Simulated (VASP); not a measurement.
# SiW2 (P4/nmm) in VASP: further runs

SiW2 is run at these levels: PBE; tasks: relaxation of shape and atoms at fixed volume, single point.

All numbers are computed with VASP 6.6.1; they aren't measurements. Logs are shortened: lines on timing, memory, paths and dates and some standing lists are left out, and cuts for length are marked.

## 1. The cell of the first run

It takes space group P4/nmm (No. 129, tetragonal). Conventional cell: a = 3.264 Å, b = 3.264 Å, c = 8.903 Å, α = 90.00°, β = 90.00°, γ = 90.00°. Si (site symmetry 4mm) has 6 W at 2.64 to 2.94 Å and 8 Si at 2.73 to 3.26 Å within 3.5 Å. W (site symmetry 4mm) has 13 W at 2.79 to 3.26 Å and 1 Si at 2.94 Å within 3.7 Å. W (site symmetry 4mm) has 5 Si at 2.64 to 2.74 Å and 9 W at 2.84 to 3.26 Å within 3.5 Å.

## 2. Relaxation of shape and atoms at fixed volume, PBE (15.81 Å³/atom)

Input file INCAR:

```
SYSTEM = SiW2
  PREC = Accurate
  ENCUT = 600
  EDIFF = 1E-6
  ISMEAR = 0
  SIGMA = 0.1
  LREAL = .False.
  LASPH = .True.
  NELM = 80
  ALGO = Fast
  ISIF = 4
  LWAVE = .False.
  LCHARG = .False.
  GGA = PE
  IBRION = 2
  NSW = 50
  EDIFFG = -0.01
```

Input file KPOINTS:

```
regular mesh
0
Gamma
  10 10 4
  0 0 0
```

Input file POSCAR:

```
SiW2
1.0
    3.2641209188      0.0000000000      0.0000000000
    0.0000000000      3.2641209188      0.0000000000
    0.0000000000      0.0000000000      8.9025808487
Si W
2 4
Direct
    0.0000000000      0.5000000000      0.9183110880
    0.5000000000      0.0000000000      0.0816889120
    0.0000000000      0.5000000000      0.5881290521
    0.5000000000      0.0000000000      0.4118709479
    0.5000000000      0.0000000000      0.7734758153
    0.0000000000      0.5000000000      0.2265241847
```

Potentials or basis: VASP PAW PBE potentials, release 64 (Si, W_sv).

Launch:

```console
$ cat potpaw_PBE.64/Si/POTCAR potpaw_PBE.64/W_sv/POTCAR > POTCAR
$ mpirun -np 1 vasp_std > vasp.out
```

OUTCAR:

```text
SYSTEM = SiW2
   PREC = Accurate
   ENCUT = 600
   EDIFF = 1E-6
   ISMEAR = 0
   LREAL = .False.
   LASPH = .True.
   NELM = 80
   ISIF = 4
   GGA = PE
   IBRION = 2
   NSW = 50
   EDIFFG = -0.01

 ion  position               nearest neighbor table
   1  0.000  0.500  0.918-   5 2.64   5 2.64   5 2.64   5 2.64   2 2.73   2 2.73   2 2.73   2 2.73
                             6 2.74   3 2.94
   2  0.500  0.000  0.082-   6 2.64   6 2.64   6 2.64   6 2.64   1 2.73   1 2.73   1 2.73   1 2.73
                             5 2.74   4 2.94
   3  0.000  0.500  0.588-   4 2.79   4 2.79   4 2.79   4 2.79   5 2.84   5 2.84   5 2.84   5 2.84
                             1 2.94   6 3.22
   4  0.500  0.000  0.412-   3 2.79   3 2.79   3 2.79   3 2.79   6 2.84   6 2.84   6 2.84   6 2.84
                             2 2.94   5 3.22
   5  0.500  0.000  0.773-   1 2.64   1 2.64   1 2.64   1 2.64   2 2.74   3 2.84   3 2.84   3 2.84
                             3 2.84   4 3.22
   6  0.000  0.500  0.227-   2 2.64   2 2.64   2 2.64   2 2.64   1 2.74   4 2.84   4 2.84   4 2.84
                             4 2.84   3 3.22

  LATTYP: Found a simple tetragonal cell.
 ALAT       =     3.2641209188
 C/A-ratio  =     2.7274053475

  Lattice vectors:

 A1 = (   3.2641209188,   0.0000000000,   0.0000000000)
 A2 = (   0.0000000000,   3.2641209188,   0.0000000000)
 A3 = (   0.0000000000,   0.0000000000,   8.9025808487)

Analysis of symmetry for initial positions (statically):
=====================================================================
 Subroutine PRICEL returns:
 Original cell was already a primitive cell.

 Routine SETGRP: Setting up the symmetry group for a
 simple tetragonal supercell.

 Subroutine GETGRP returns: Found 16 space group operations
 (whereof  8 operations were pure point group operations)
 out of a pool of 16 trial point group operations.

The static configuration has the point symmetry D_2d.
 The point group associated with its full space group is D_4h.

Analysis of symmetry for dynamics (positions and initial velocities):
=====================================================================
 Subroutine PRICEL returns:
 Original cell was already a primitive cell.

 Routine SETGRP: Setting up the symmetry group for a
 simple tetragonal supercell.

 Subroutine GETGRP returns: Found 16 space group operations
 (whereof  8 operations were pure point group operations)
 out of a pool of 16 trial point group operations.

The dynamic configuration has the point symmetry D_2d.
 The point group associated with its full space group is D_4h.

 Subroutine INISYM returns: Found 16 space group operations
 (whereof  8 operations are pure point group operations),
 and found     1 'primitive' translations

----------------------------------------------------------------------------------------

                                     Primitive cell

  volume of cell :      94.8524

  direct lattice vectors                    reciprocal lattice vectors
     3.264120919  0.000000000  0.000000000     0.306361200  0.000000000  0.000000000
     0.000000000  3.264120919  0.000000000     0.000000000  0.306361200  0.000000000
     0.000000000  0.000000000  8.902580849     0.000000000  0.000000000  0.112326978

  length of vectors
     3.264120919  3.264120919  8.902580849     0.306361200  0.306361200  0.112326978

  position of ions in fractional coordinates (direct lattice)
     0.000000000  0.500000000  0.918311088
     0.500000000  0.000000000  0.081688912
     0.000000000  0.500000000  0.588129052
     0.500000000  0.000000000  0.411870948
     0.500000000  0.000000000  0.773475815
     0.000000000  0.500000000  0.226524185

  ion indices of the primitive-cell ions
   primitive index   ion index
                 1           1
                 2           2
                 3           3
                 4           4
                 5           5
                 6           6

----------------------------------------------------------------------------------------

 KPOINTS: regular mesh

Automatic generation of k-mesh.
 Grid dimensions read from file:
 generate k-points for:   10   10    4

 Generating k-lattice:

  Cartesian coordinates                     Fractional coordinates (reciprocal lattice)
     0.030636120  0.000000000  0.000000000     0.100000000  0.000000000  0.000000000
     0.000000000  0.030636120  0.000000000     0.000000000  0.100000000  0.000000000
     0.000000000  0.000000000  0.028081744     0.000000000  0.000000000  0.250000000

  Length of vectors
     0.030636120  0.030636120  0.028081744

  Shift w.r.t. Gamma in fractional coordinates (k-lattice)
     0.000000000  0.000000000  0.000000000

 Subroutine IBZKPT returns following result:
 ===========================================

 Found     63 irreducible k-points:

 Following reciprocal coordinates:
            Coordinates               Weight
  0.000000  0.000000  0.000000      1.000000
  0.100000  0.000000  0.000000      4.000000
  0.200000  0.000000  0.000000      4.000000
  0.300000  0.000000  0.000000      4.000000
  0.400000  0.000000  0.000000      4.000000
  0.500000  0.000000  0.000000      2.000000
[... 16 lines left out ...]
  0.100000  0.000000  0.250000      8.000000
  0.200000  0.000000  0.250000      8.000000
 [... further k-points ...]
   k-points           NKPTS =     63   k-points in BZ     NKDIM =     63   number of bands    NBANDS=     38
   number of dos      NEDOS =    301   number of ions     NIONS =      6
   total plane-waves  NPLWV =  56448
   dimension x,y,z NGX =    28 NGY =   28 NGZ =   72
   dimension x,y,z NGXF=    56 NGYF=   56 NGZF=  144
   ions per type =               2   4
   NGX,Y,Z   is equivalent  to a cutoff of  14.26, 14.26, 13.45 a.u.
   NGXF,Y,Z  is equivalent  to a cutoff of  28.52, 28.52, 26.89 a.u.
 SYSTEM =  SiW2
   PREC   = accura    normal or accurate (medium, high low for compatibility)
   ISTART =      0    job   : 0-new  1-cont  2-samecut
   ICHARG =      2    charge: 1-file 2-atom 10-const
   ISPIN  =      1    spin polarized calculation?
   LNONCOLLINEAR =      F non collinear calculations
   LSORBIT =      F    spin-orbit coupling
   LASPH  =      T    aspherical Exc in radial PAW
   ENCUT  =  600.0 eV  44.10 Ry    6.64 a.u.   6.52  6.52 17.78*2*pi/ulx,y,z
   NELM   =     80;   NELMIN=  2; NELMDL= -5     # of ELM steps
   EDIFF  = 0.1E-05   stopping-criterion for ELM
   LREAL  =      F    real-space projection
   EDIFFG = -.1E-01   stopping-criterion for IOM
   NSW    =     50    number of steps for IOM
   IBRION =      2    ionic relax: 0-MD 1-quasi-New 2-CG
   NFREE  =      1    steps in history (QN), initial steepest desc. (CG)
   ISIF   =      4    stress and relaxation
   ISYM   =      2    0-nonsym 1-usesym 2-fastsym
   POTIM  = 0.5000    time-step for ionic-motion
   TEBEG  =    0.0;   TEEND  =   0.0 temperature during run
   PSTRESS=    0.0 pullay stress
   NELECT =      64.0000    total number of electrons
   NUPDOWN=      -1.0000    fix difference up-down
   EMIN   =  10.00;   EMAX   =-10.00  energy-range for DOS
   EFERMI =   0.00;   METHOD = LEGACY
   ISMEAR =     0;   SIGMA  =   0.10  broadening in eV -4-tet -1-fermi 0-gaus
   EFERMI_NEDOS =   21; number of points for ismear=-14 and -15
   IALGO  =     68    algorithm
   IMIX   =      4    mixing-type and parameters
     AMIX     =   0.40;   BMIX     =  1.00
     AMIX_MAG =   1.60;   BMIX_MAG =  1.00
  volume/ion in A,a.u.               =      15.81       106.68
  Fermi-wavevector in a.u.,A,eV,Ry     =   1.435882  2.713423 28.051900  2.061757
  Thomas-Fermi vector in A             =   2.555131
   LORBIT       =      0    0 simple, 1 ext, 2 COOP (PROOUT), +10 PAW based schemes
   GGA     = PE    functional components
   LHFCALC =     F    Hartree Fock is set to
   AEXX    =    0.0000 exact exchange contribution
   IVDW    =     0    specifies the selected vdW correction
   LEPSILON=     F    determine dielectric tensor
   LRPA    =     F    only Hartree local field effects (RPA)
 conjugate gradient relaxation of ions
 non-spin polarized calculation
 RMM-DIIS sequential band-by-band and
 Gauss-broadening in eV      SIGMA  =   0.10
  energy-cutoff  :      600.00
  volume of cell :       94.85
 maximum number of plane-waves:      3212
 NGX is ok and might be reduce to    28
   NGX = 13   NGY = 13   NGZ = 35

--------------------------------------- Ionic step        1  -------------------------------------------

 number of electron      64.0000006 magnetization

 Free energy of the ion-electron system (eV)
  ---------------------------------------------------
  ext. energy  EPLUGINS =         0.00000000
  ---------------------------------------------------
  free energy    TOTEN  =       -63.41633568 eV

  energy without entropy =      -63.40652623  energy(sigma->0) =      -63.41143096

------------------------ aborting loop because EDIFF is reached ----------------------------------------

  FORCE on cell =-STRESS in cart. coord.  units (eV):
  Direction    XX          YY          ZZ          XY          YZ          ZX
  --------------------------------------------------------------------------------------
  -------------------------------------------------------------------------------------
  Total       -7.8505602     -7.8505602     -7.9121123      0.0000000      0.0000000      0.0000000
  in kB     -132.6058939   -132.6058939   -133.6455873      0.0000000      0.0000000      0.0000000
  external PRESSURE =    -132.9524584 kB  Pullay stress =       0.0000000 kB
[... 145 lines left out ...]
  energy  without entropy=      -63.4080669994  energy(sigma->0) =      -63.41295327

--------------------------------------- Ionic step        5  -------------------------------------------

 number of electron      64.0000006 magnetization

 Free energy of the ion-electron system (eV)
  ---------------------------------------------------
  ext. energy  EPLUGINS =         0.00000000
  ---------------------------------------------------
  free energy    TOTEN  =       -63.41792178 eV

  energy without entropy =      -63.40813056  energy(sigma->0) =      -63.41302617

 E-fermi :  10.5461     XC(G=0): -12.7388

 val. band max:       10.5456713118   @ k =   0.1000   0.1000   0.2500
 cond. band min:      10.5578340001   @ k =   0.3000   0.1000   0.0000
 fundamental gap:      0.0121626883
 Fermi energy:        10.5460855752

 k-point     1 :       0.0000    0.0000    0.0000
  band No.  band energies     occupation
      1     -63.7947      2.00000
      2     -63.7027      2.00000
      3     -63.4414      2.00000
      4     -63.4408      2.00000
      5     -28.1531      2.00000
      6     -28.0871      2.00000
[... 973 lines left out ...]
     37      12.4834      0.00000
     38      12.7799      0.00000

 [... further k-points ...]

------------------------ aborting loop because EDIFF is reached ----------------------------------------

  FORCE on cell =-STRESS in cart. coord.  units (eV):
  Direction    XX          YY          ZZ          XY          YZ          ZX
  --------------------------------------------------------------------------------------
  -------------------------------------------------------------------------------------
  Total       -7.7404694     -7.7404694     -7.7885624      0.0000000      0.0000000      0.0000000
  in kB     -130.7463201   -130.7463201   -131.5586731      0.0000000      0.0000000      0.0000000
  external PRESSURE =    -131.0171044 kB  Pullay stress =       0.0000000 kB
[... 21 lines left out ...]
  FREE ENERGIE OF THE ION-ELECTRON SYSTEM (eV)
  ---------------------------------------------------
  free  energy   TOTEN  =       -63.4179217791 eV

  energy  without entropy=      -63.4081305582  energy(sigma->0) =      -63.41302617

 reached required accuracy - stopping structural energy minimisation
```

It took 11 min on 1 thread of Intel Xeon Platinum 8488C (Sapphire Rapids), shared host; peak memory 0.38 GiB.

What came out:

```
Free energy               : -63.4179 eV
Energy gained by relaxing : 0.3 meV/atom
Ionic steps               : 5
Pressure after relaxing   : -13.1 GPa
Band gap on the k mesh    : zero (bands 32 and 33 overlap by 0.51 eV)
```

Forces on the atoms (eV/Å):
```
Si   0.000  0.000  0.001
Si   0.000  0.000 -0.001
W    0.000  0.000 -0.002
W    0.000  0.000  0.002
W    0.000  0.000 -0.002
W    0.000  0.000  0.002
```

Stress tensor (GPa, compression positive):
```
-13.07   0.00   0.00
  0.00 -13.07   0.00
  0.00   0.00 -13.16
```

Step by step:
```
step  energy change (eV)  largest force (eV/Å)  pressure (GPa)  volume (Å³)
   1              0.0000                0.1200          -13.30        94.85
   2             -0.0011                0.0574          -13.21        94.85
   3             -0.0015                0.0241          -13.12        94.85
   4             -0.0015                0.0233          -13.11        94.85
   5             -0.0016                0.0023          -13.10        94.85
```

Final structure:
```cif
data_structure
_symmetry_space_group_name_H-M 'P 1'
_symmetry_Int_Tables_number 1
_cell_length_a 3.2638
_cell_length_b 3.2638
_cell_length_c 8.9043
_cell_angle_alpha 90.000
_cell_angle_beta 90.000
_cell_angle_gamma 90.000
_cell_volume 94.85
loop_
_atom_site_label
_atom_site_type_symbol
_atom_site_fract_x
_atom_site_fract_y
_atom_site_fract_z
_atom_site_occupancy
Si1 Si 0.00000 0.50000 0.91697 1
Si2 Si 0.50000 0.00000 0.08303 1
W1 W 0.00000 0.50000 0.58786 1
W2 W 0.50000 0.00000 0.41214 1
W3 W 0.50000 0.00000 0.77303 1
W4 W 0.00000 0.50000 0.22697 1
```

Caveat: spin-orbit coupling is left out, which moves the levels of the heavy elements.

(Continued in part 2 of 2.)

The gap in the log of VASP goes by the Fermi energy; the results here count the filled bands.